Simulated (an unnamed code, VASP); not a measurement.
CuO in VASP and in the unnamed code

```
Cu O
1.0
     2.67730    0.00000    0.00000
     0.00000    2.67730    0.00000
     0.00000    0.00000    2.55773
Cu O
1 1
Cartesian
  0.0000 0.0000 0.0000
  1.3386 1.3386 1.2789
```

Change from the starting cell: z stretched by -3 % at fixed volume.

Alike in both runs: task single point; functional PBE; k mesh 12 × 12 × 12; occupations fermi-dirac, width 0.08 eV; no spin polarisation.

|  | VASP | unnamed code |
| --- | --- | --- |
| version | VASP 6.6.1 | unnamed code |
| potentials or method | VASP PAW PBE potentials, release 64 (Cu, O), cutoff 520 eV | all-electron LAPW, scalar-relativistic |

The unnamed code gave:

| Property | Result |
| --- | --- |
| pressure (GPa) | 0.3 |
| traceless stress, the component that is largest in VASP (GPa) | 7.87 |

Question: Which values does VASP return?

Answer: Pressure (GPa): 0.3; traceless stress, the component that is largest in VASP (GPa): 7.82.

The unnamed code ran all-electron here, and VASP with PAW potentials.

Cost of the runs:

- unnamed code: 35 s of wall time on 1 thread of an Arm Neoverse V2, started by `dft run input.yaml --threads 1 --pin off --max-ram 2048MiB --backend cpu --events-out ev --progress --plain --runs-dir out`.

Each time is that of a single run on a shared host, so it is rough. A run may also have computed things that aren't shown. The unnamed code was a development build. These times show the scale of the cost.
